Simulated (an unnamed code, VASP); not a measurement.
One calculation of Re, two programs

File INCAR:

```
SYSTEM = Re
ALGO = Normal
EDIFF = 1E-6
ENCUT = 520
GGA = PE
ISIF = 2
ISMEAR = 0
LASPH = .True.
LCHARG = .False.
LREAL = .False.
LWAVE = .False.
NBANDS = 14
NELM = 100
PREC = Accurate
SIGMA = 0.15
```

KPOINTS

```
k-points
0
Gamma
  18 18 10
  0 0 0
```

POSCAR

```
Re
1.0
    2.7007363475      0.0000000000      0.0000000000
   -1.3503681738      2.3389062859      0.0000000000
    0.0000000000      0.0000000000      4.4842238099
Re
2
Direct
    0.3333333333      0.6666666667      0.2500000000
    0.6666666667      0.3333333333      0.7500000000
```

Input for the unnamed code:

```yaml
crystal:
  lattice:
    - [2.7007363475, 0.0, 0.0]
    - [-1.3503681738, 2.3389062859, 0.0]
    - [0.0, 0.0, 4.4842238099]
  atoms:
    - { symbol: Re, position: [0.3333333333, 0.6666666667, 0.25] }
    - { symbol: Re, position: [0.6666666667, 0.3333333333, 0.75] }
basis:
  ecutwfc: 420
kpoints:
  mp_grid: { grid: [18, 18, 10] }
hamiltonian:
  xc: pbe
scf:
  occupations: { method: gaussian, width: 0.15 }
output:
  forces: true
  stress: true
  eigenvalues: true
  write_density: true
  write_potential: true
  elf: true
  volumetric_format: npy
```

Change from the starting cell: mode 4 frozen in at +0.000 Å, equal normal strain along x and y -0.0267.

Alike in both runs: task single point; functional PBE; k mesh 18 × 18 × 10; occupations gaussian, width 0.15 eV; no spin polarisation.

```csv
,VASP,unnamed code
version,VASP 6.6.1,unnamed code
potentials or method,"VASP PAW PBE potentials, release 64 (Re)","scalar-relativistic, plane waves, PAW"
plane-wave cutoff (eV),520,420
valence electrons in the cell,14,30
```

|  | VASP | unnamed code | unnamed code less VASP |
| --- | --- | --- | --- |
| gap on the k mesh at the Fermi level (eV) | none | none | - |
| pressure (GPa) | 22.4 | 22.6 | +0.14 |
| traceless stress, the component that is largest in VASP (GPa) | -10.09 | -10.11 | -0.028 |

A gap of «none» marks a metal or a gap that the smearing closes. VASP's potentials hold 14 valence electrons a cell and the unnamed code's 30, so a difference there can come from the potentials and not from the codes.

Spin-orbit coupling is off throughout.

Cost of the runs:

- unnamed code: 6.6 s of wall time on 1 thread of an Arm Neoverse V1, started by `dft run input.yaml --threads 1 --pin off --max-ram 2048MiB --backend cpu --events-out ev --progress --plain --runs-dir out`.

Each time is that of a single run on a host shared with other jobs, which can slow it. A run may also have computed things that aren't shown. The unnamed code was a development build.
